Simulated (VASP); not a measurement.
NbC: single point with PBE

The system is NbC.

```xyz
2
Lattice="0.0000 2.2346 2.2346 2.2346 0.0000 2.2346 2.2346 2.2346 0.0000" Properties=species:S:1:pos:R:3 pbc="T T T"
Nb    0.0000    0.0000    0.0000
C     2.2346    2.2346    2.2346
```

```yaml
Program: VASP 6.6.1
Task: single point
Functional: PBE
Potentials_or_basis: VASP PAW PBE potentials, release 64 (Nb_sv, C)
Cutoff: 520 eV
k_mesh: 11 × 11 × 11
Occupations: fermi-dirac, width 0.1 eV
Spin: no spin polarisation
Dipole_correction: no
k_mesh_for_the_DOS: 17 × 17 × 17
Occupations_for_the_DOS: tetrahedron
Further_INCAR_settings: ALGO = Normal; EDIFF = 1e-06; NBANDS = 16
```

| Quantity | Value |
| --- | --- |
| Valence electrons inside the program's atomic spheres | Nb 10.64; C 2.42 |

Levels at points of the mesh, in eV from the Fermi level:
```csv
k point,band 6,band 7,band 8,band 9,band 10,band 11,band 12,band 13
"(0.00, 0.00, 0.00)",-1.34,-1.34,-1.34,-0.26,-0.26,-0.26,0.32,0.32
```

It took 29 s on 1 thread of Intel(R) Xeon(R) Platinum 8488C (Sapphire Rapids), with other jobs on the host, peak memory 0.18 GiB.

Caveat: an odd number of electrons without spin polarisation forces a metal; a magnetic or distorted state may lie lower.
